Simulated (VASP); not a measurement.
# Ba (Im-3m) in VASP: notebook

The runs below take Ba through single point, with BLYP.

Program: VASP 6.6.1. These are calculated values, not measurements. Logs are shortened: lines on timing, memory, paths and dates and some standing lists are left out, and cuts for length are marked.

## (1) The cell of the first run

It takes space group Im-3m (No. 229, cubic). Conventional cell: a = 5.103 Å, b = 5.103 Å, c = 5.103 Å, α = 90.00°, β = 90.00°, γ = 90.00°. Ba (site symmetry m-3m) has 14 Ba at 4.42 to 5.10 Å within 5.8 Å.

## (2) Single point, BLYP

INCAR

```
SYSTEM = Ba
PREC = Accurate
ENCUT = 520
EDIFF = 1E-6
ISMEAR = -1
SIGMA = 0.1
LREAL = .FALSE.
LASPH = .TRUE.
NELM = 80
ALGO = Normal
ISIF = 2
LWAVE = .FALSE.
LCHARG = .TRUE.
GGA = B5
ALDAX = 1.0
AGGAX = 1.0
AGGAC = 1.0
ALDAC = 0.0
LELF = .TRUE.
LVHAR = .TRUE.
NBANDS = 11
```

KPOINTS

```
regular mesh
0
G
  9 9 9
  0 0 0
```

POSCAR

```
Ba
1.0
   -2.5514374119      2.5514374119      2.5514374119
    2.5514374119     -2.5514374119      2.5514374119
    2.5514374119      2.5514374119     -2.5514374119
Ba
1
Direct
    0.0000000000      0.0000000000      0.0000000000
```

Potentials or basis: VASP PAW PBE potentials, release 64 (Ba_sv).

On the command line:

```console
cat potpaw_PBE.64/Ba_sv/POTCAR > POTCAR
mpirun -np 1 vasp_std > vasp.out
```

OUTCAR:

```text
SYSTEM = Ba
   PREC = Accurate
   ENCUT = 520
   EDIFF = 1E-6
   ISMEAR = -1
   LREAL = .FALSE.
   LASPH = .TRUE.
   NELM = 80
   ISIF = 2
   GGA = B5

 ion  position               nearest neighbor table
   1  0.000  0.000  0.000-

  LATTYP: Found a body centered cubic cell.
 ALAT       =     5.1028748238

  Lattice vectors:

 A1 = (  -2.5514374119,   2.5514374119,   2.5514374119)
 A2 = (   2.5514374119,  -2.5514374119,   2.5514374119)
 A3 = (   2.5514374119,   2.5514374119,  -2.5514374119)

Analysis of symmetry for initial positions (statically):
=====================================================================
 Subroutine PRICEL returns:
 Original cell was already a primitive cell.

 Routine SETGRP: Setting up the symmetry group for a
 body centered cubic supercell.

 Subroutine GETGRP returns: Found 48 space group operations
 (whereof 48 operations were pure point group operations)
 out of a pool of 48 trial point group operations.

The static configuration has the point symmetry O_h .

Analysis of symmetry for dynamics (positions and initial velocities):
=====================================================================
 Subroutine PRICEL returns:
 Original cell was already a primitive cell.

 Routine SETGRP: Setting up the symmetry group for a
 body centered cubic supercell.

 Subroutine GETGRP returns: Found 48 space group operations
 (whereof 48 operations were pure point group operations)
 out of a pool of 48 trial point group operations.

The dynamic configuration has the point symmetry O_h .

 Subroutine INISYM returns: Found 48 space group operations
 (whereof 48 operations are pure point group operations),
 and found     1 'primitive' translations

----------------------------------------------------------------------------------------

                                     Primitive cell

  volume of cell :      66.4377

  direct lattice vectors                    reciprocal lattice vectors
    -2.551437412  2.551437412  2.551437412     0.000000000  0.195967966  0.195967966
     2.551437412 -2.551437412  2.551437412     0.195967966  0.000000000  0.195967966
     2.551437412  2.551437412 -2.551437412     0.195967966  0.195967966  0.000000000

  length of vectors
     4.419219230  4.419219230  4.419219230     0.277140555  0.277140555  0.277140555

  position of ions in fractional coordinates (direct lattice)
     0.000000000  0.000000000  0.000000000

[... 81 lines left out ...]
   ISIF   =      2    stress and relaxation
   ISYM   =      2    0-nonsym 1-usesym 2-fastsym
   POTIM  = 0.5000    time-step for ionic-motion
   TEBEG  =    0.0;   TEEND  =   0.0 temperature during run
   PSTRESS=    0.0 pullay stress
   NELECT =      10.0000    total number of electrons
   NUPDOWN=      -1.0000    fix difference up-down
   EMIN   =  10.00;   EMAX   =-10.00  energy-range for DOS
   EFERMI =   0.00;   METHOD = LEGACY
   ISMEAR =    -1;   SIGMA  =   0.10  broadening in eV -4-tet -1-fermi 0-gaus
   EFERMI_NEDOS =   21; number of points for ismear=-14 and -15
   IALGO  =     38    algorithm
   IMIX   =      4    mixing-type and parameters
     AMIX     =   0.40;   BMIX     =  1.00
     AMIX_MAG =   1.60;   BMIX_MAG =  1.00
  volume/ion in A,a.u.               =      66.44       448.34
  Fermi-wavevector in a.u.,A,eV,Ry     =   0.870836  1.645642 10.318061  0.758356
  Thomas-Fermi vector in A             =   1.989858
   LORBIT       =      0    0 simple, 1 ext, 2 COOP (PROOUT), +10 PAW based schemes
   GGA     = B5    functional components
   LHFCALC =     F    Hartree Fock is set to
   AEXX    =    0.0000 exact exchange contribution
   IVDW    =     0    specifies the selected vdW correction
   LEPSILON=     F    determine dielectric tensor
   LRPA    =     F    only Hartree local field effects (RPA)
 non-spin polarized calculation
  energy-cutoff  :      520.00
  volume of cell :       66.44
 maximum number of plane-waves:      1865
 NGX is ok and might be reduce to    36

 number of electron      10.0000000 magnetization

 number of electron       9.9999999 magnetization

 Free energy of the ion-electron system (eV)
  ---------------------------------------------------
  ext. energy  EPLUGINS =         0.00000000
  ---------------------------------------------------
  free energy    TOTEN  =        -1.26535729 eV

  energy without entropy =       -1.21823793  energy(sigma->0) =       -1.24179761

 E-fermi :   1.9677     XC(G=0):  -6.7675

 val. band max:        1.8552764059   @ k =  -0.4444  -0.4444   0.2222
 cond. band min:       1.9904308784   @ k =   0.3333   0.2222   0.1111
 fundamental gap:      0.1351544725
 Fermi energy:         1.9677411003

 k-point     1 :       0.0000    0.0000    0.0000
  band No.  band energies     occupation
      1     -27.0841      2.00000
      2     -12.1190      2.00000
      3     -12.1190      2.00000
      4     -12.1190      2.00000
      5      -0.7004      2.00000
      6       3.5991      0.00000
      7       3.5991      0.00000
      8       3.5991      0.00000
      9       4.8802      0.00000
     10       4.8802      0.00000
     11       8.8545      0.00000
[... 309 lines left out ...]
 k-point    24 :      -0.4444   -0.4444    0.1111
  band No.  band energies     occupation
      1     -27.0436      2.00000
      2     -12.4643      2.00000
      3     -12.3025      2.00000
      4     -12.1805      2.00000
      5       1.6037      1.94886
      6       2.5581      0.00545
      7       2.8245      0.00038
      8       4.2141      0.00000
      9       5.6115      0.00000
     10       6.9195      0.00000
     11       7.2838      0.00000

 [... further k-points ...]

------------------------ aborting loop because EDIFF is reached ----------------------------------------

  FORCE on cell =-STRESS in cart. coord.  units (eV):
  Direction    XX          YY          ZZ          XY          YZ          ZX
  --------------------------------------------------------------------------------------
  -------------------------------------------------------------------------------------
  Total        0.0272023      0.0272023      0.0272023     -0.0000000     -0.0000000      0.0000000
  in kB        0.6559961      0.6559961      0.6559961     -0.0000000     -0.0000000      0.0000000
  external PRESSURE =       0.6559961 kB  Pullay stress =       0.0000000 kB

 VOLUME and BASIS-vectors are now :
 -----------------------------------------------------------------------------
  energy-cutoff  :      520.00
  volume of cell :       66.44
      direct lattice vectors                 reciprocal lattice vectors
    -2.551437412  2.551437412  2.551437412     0.000000000  0.195967966  0.195967966
     2.551437412 -2.551437412  2.551437412     0.195967966  0.000000000  0.195967966
     2.551437412  2.551437412 -2.551437412     0.195967966  0.195967966  0.000000000

 POSITION                                       TOTAL-FORCE (eV/Angst)
 -----------------------------------------------------------------------------------
      0.00000      0.00000      0.00000         0.000000     -0.000000     -0.000000
 -----------------------------------------------------------------------------------
    total drift:                                0.000000      0.000000      0.000000

  FREE ENERGIE OF THE ION-ELECTRON SYSTEM (eV)
  ---------------------------------------------------
  free  energy   TOTEN  =        -1.2653572898 eV

  energy  without entropy=       -1.2182379303  energy(sigma->0) =       -1.24179761
```

OSZICAR:

```text
N       E                     dE             d eps       ncg     rms          rms(c)
DAV:   1     0.570802856654E+02    0.57080E+02   -0.41745E+03   770   0.743E+02
DAV:   2     0.157280568880E+01   -0.55507E+02   -0.53645E+02   926   0.136E+02
DAV:   3    -0.117247471693E+01   -0.27453E+01   -0.27259E+01   974   0.319E+01
DAV:   4    -0.125559578335E+01   -0.83121E-01   -0.82990E-01  1021   0.540E+00
DAV:   5    -0.125834995412E+01   -0.27542E-02   -0.27539E-02  1030   0.741E-01    0.176E+00
DAV:   6    -0.125986025356E+01   -0.15103E-02   -0.61123E-03   915   0.760E-01    0.106E+00
DAV:   7    -0.126442676536E+01   -0.45665E-02   -0.17110E-02   860   0.130E+00    0.742E-02
DAV:   8    -0.126533877504E+01   -0.91201E-03   -0.21575E-03   960   0.340E-01    0.401E-02
DAV:   9    -0.126534542010E+01   -0.66451E-05   -0.69968E-05  1107   0.460E-02    0.118E-02
DAV:  10    -0.126535623227E+01   -0.10812E-04   -0.11706E-05   934   0.288E-02    0.297E-03
DAV:  11    -0.126535724618E+01   -0.10139E-05   -0.25644E-06   978   0.970E-03    0.111E-03
DAV:  12    -0.126535728979E+01   -0.43606E-07   -0.14025E-07   466   0.279E-03
   1 F= -.12653573E+01 E0= -.12417976E+01  d E =-.471194E-01
```

Wall time 57 s (1 thread of Oxide Virtual Turin-like, shared host); peak memory 0.17 GiB.

What came out:

| Property | Result |
| --- | --- |
| Free energy | -1.2654 eV |
| Pressure | 0.1 GPa |
| Band gap on the k mesh | zero (bands 5 and 6 overlap by 0.87 eV) |

Caveat: the PAW data sets were made with another functional, which shifts forces and pressure a little; spin-orbit coupling is left out, which moves the levels of the heavy elements.

## (3) Single point, BLYP (58.47 Å³/atom)

This run uses another cell than the first one, of 58.47 Å³/atom.

INCAR

```
SYSTEM = Ba
AGGAC = 1.0
AGGAX = 1.0
ALDAC = 0.0
ALDAX = 1.0
ALGO = Normal
EDIFF = 1E-6
ENCUT = 520
GGA = B5
ISIF = 2
ISMEAR = -1
LASPH = .True.
LCHARG = .True.
LELF = .True.
LREAL = .False.
LVHAR = .True.
LWAVE = .False.
NBANDS = 11
NELM = 100
PREC = Accurate
SIGMA = 0.1
```

KPOINTS

```
k-points
0
Gamma
  14 14 14
  0 0 0
```

POSCAR

```
Ba
1.0
   -2.4450015759      2.4450015759      2.4450015759
    2.4450015759     -2.4450015759      2.4450015759
    2.4450015759      2.4450015759     -2.4450015759
Ba
1
Direct
    0.0000000000      0.0000000000      0.0000000000
```

Potentials or basis: VASP PAW PBE potentials, release 64 (Ba_sv).

On the command line:

```console
cat potpaw_PBE.64/Ba_sv/POTCAR > POTCAR
mpirun -np 1 vasp_std > vasp.out
```

OUTCAR:

```text
SYSTEM = Ba
   EDIFF = 1E-6
   ENCUT = 520
   GGA = B5
   ISIF = 2
   ISMEAR = -1
   LASPH = .True.
   LREAL = .False.
   NELM = 100
   PREC = Accurate

 ion  position               nearest neighbor table
   1  0.000  0.000  0.000-

  LATTYP: Found a body centered cubic cell.
 ALAT       =     4.8900031518

  Lattice vectors:

 A1 = (  -2.4450015759,   2.4450015759,   2.4450015759)
 A2 = (   2.4450015759,  -2.4450015759,   2.4450015759)
 A3 = (   2.4450015759,   2.4450015759,  -2.4450015759)

Analysis of symmetry for initial positions (statically):
=====================================================================
 Subroutine PRICEL returns:
 Original cell was already a primitive cell.

 Routine SETGRP: Setting up the symmetry group for a
 body centered cubic supercell.

 Subroutine GETGRP returns: Found 48 space group operations
 (whereof 48 operations were pure point group operations)
 out of a pool of 48 trial point group operations.

The static configuration has the point symmetry O_h .

Analysis of symmetry for dynamics (positions and initial velocities):
=====================================================================
 Subroutine PRICEL returns:
 Original cell was already a primitive cell.

 Routine SETGRP: Setting up the symmetry group for a
 body centered cubic supercell.

 Subroutine GETGRP returns: Found 48 space group operations
 (whereof 48 operations were pure point group operations)
 out of a pool of 48 trial point group operations.

The dynamic configuration has the point symmetry O_h .

 Subroutine INISYM returns: Found 48 space group operations
 (whereof 48 operations are pure point group operations),
 and found     1 'primitive' translations

----------------------------------------------------------------------------------------

                                     Primitive cell
[... 112 lines left out ...]
  Thomas-Fermi vector in A             =   2.032708
   LORBIT       =      0    0 simple, 1 ext, 2 COOP (PROOUT), +10 PAW based schemes
   GGA     = B5    functional components
   LHFCALC =     F    Hartree Fock is set to
   AEXX    =    0.0000 exact exchange contribution
   IVDW    =     0    specifies the selected vdW correction
   LEPSILON=     F    determine dielectric tensor
   LRPA    =     F    only Hartree local field effects (RPA)
 non-spin polarized calculation
  energy-cutoff  :      520.00
  volume of cell :       58.47
 maximum number of plane-waves:      1590
   NGX = 15   NGY = 15   NGZ = 15

 number of electron      10.0000000 magnetization

 Free energy of the ion-electron system (eV)
  ---------------------------------------------------
  ext. energy  EPLUGINS =         0.00000000
  ---------------------------------------------------
  free energy    TOTEN  =        -1.23191205 eV

  energy without entropy =       -1.18840346  energy(sigma->0) =       -1.21015775

 E-fermi :   2.4065     XC(G=0):  -7.1650

 val. band max:        2.3955219700   @ k =   0.3571   0.2857   0.0000
 cond. band min:       2.4286214549   @ k =  -0.4286  -0.4286   0.2143
 fundamental gap:      0.0330994849
 Fermi energy:         2.4065053459

 k-point     1 :       0.0000    0.0000    0.0000
  band No.  band energies     occupation
      1     -26.4409      2.00000
      2     -11.3996      2.00000
      3     -11.3996      2.00000
      4     -11.3996      2.00000
      5      -0.3086      2.00000
      6       4.1927      0.00000
      7       4.1927      0.00000
      8       4.1927      0.00000
      9       5.6414      0.00000
     10       5.6414      0.00000
     11       9.6700      0.00000
[... 309 lines left out ...]
 k-point    24 :       0.3571    0.2857    0.0000
  band No.  band energies     occupation
      1     -26.3737      2.00000
      2     -11.8430      2.00000
      3     -11.7544      2.00000
      4     -11.4722      2.00000
      5       2.3955      1.05486
      6       2.9676      0.00729
      7       3.1622      0.00104
      8       5.8142      0.00000
      9       6.1281      0.00000
     10       7.5799      0.00000
     11       9.0249      0.00000

 [... further k-points ...]

------------------------ aborting loop because EDIFF is reached ----------------------------------------

  FORCE on cell =-STRESS in cart. coord.  units (eV):
  Direction    XX          YY          ZZ          XY          YZ          ZX
  --------------------------------------------------------------------------------------
  -------------------------------------------------------------------------------------
  Total        0.5093718      0.5093718      0.5093718      0.0000000      0.0000000      0.0000000
  in kB       13.9587990     13.9587990     13.9587990      0.0000000      0.0000000      0.0000000
  external PRESSURE =      13.9587990 kB  Pullay stress =       0.0000000 kB

 VOLUME and BASIS-vectors are now :
 -----------------------------------------------------------------------------
  energy-cutoff  :      520.00
  volume of cell :       58.47
      direct lattice vectors                 reciprocal lattice vectors
    -2.445001576  2.445001576  2.445001576     0.000000000  0.204498846  0.204498846
     2.445001576 -2.445001576  2.445001576     0.204498846  0.000000000  0.204498846
     2.445001576  2.445001576 -2.445001576     0.204498846  0.204498846  0.000000000

 POSITION                                       TOTAL-FORCE (eV/Angst)
 -----------------------------------------------------------------------------------
      0.00000      0.00000      0.00000         0.000000     -0.000000     -0.000000
 -----------------------------------------------------------------------------------
    total drift:                                0.000000      0.000000      0.000000

  FREE ENERGIE OF THE ION-ELECTRON SYSTEM (eV)
  ---------------------------------------------------
  free  energy   TOTEN  =        -1.2319120458 eV

  energy  without entropy=       -1.1884034563  energy(sigma->0) =       -1.21015775
```

OSZICAR:

```text
N       E                     dE             d eps       ncg     rms          rms(c)
DAV:   1     0.546421890097E+02    0.54642E+02   -0.44028E+03  2296   0.760E+02
DAV:   2     0.141093947460E+01   -0.53231E+02   -0.51844E+02  2726   0.139E+02
DAV:   3    -0.114975914078E+01   -0.25607E+01   -0.25403E+01  2906   0.311E+01
DAV:   4    -0.122570688310E+01   -0.75948E-01   -0.75762E-01  2971   0.493E+00
DAV:   5    -0.122808220401E+01   -0.23753E-02   -0.23751E-02  3023   0.705E-01    0.200E+00
DAV:   6    -0.122763662684E+01    0.44558E-03   -0.67509E-03  2765   0.798E-01    0.120E+00
DAV:   7    -0.123104706306E+01   -0.34104E-02   -0.17477E-02  2577   0.133E+00    0.795E-02
DAV:   8    -0.123190349137E+01   -0.85643E-03   -0.17485E-03  2804   0.324E-01    0.410E-02
DAV:   9    -0.123190301856E+01    0.47281E-06   -0.37403E-05  3245   0.425E-02    0.971E-03
DAV:  10    -0.123191134560E+01   -0.83270E-05   -0.23403E-05  2807   0.406E-02    0.410E-03
DAV:  11    -0.123191204583E+01   -0.70023E-06   -0.52516E-07  2017   0.634E-03
   1 F= -.12319120E+01 E0= -.12101578E+01  d E =-.435086E-01
```

Run time: 53 s. Hardware: 1 thread of Oxide Virtual Turin-like, shared host; peak memory 0.18 GiB.

Results:

```
Free energy            : -1.2319 eV
Pressure               : 1.4 GPa
Band gap on the k mesh : zero (bands 5 and 6 overlap by 1.21 eV)
```

Caveat: the PAW data sets were made with another functional, which shifts forces and pressure a little; spin-orbit coupling is left out, which moves the levels of the heavy elements.

The gap in the log of VASP goes by the Fermi energy; the results here count the filled bands.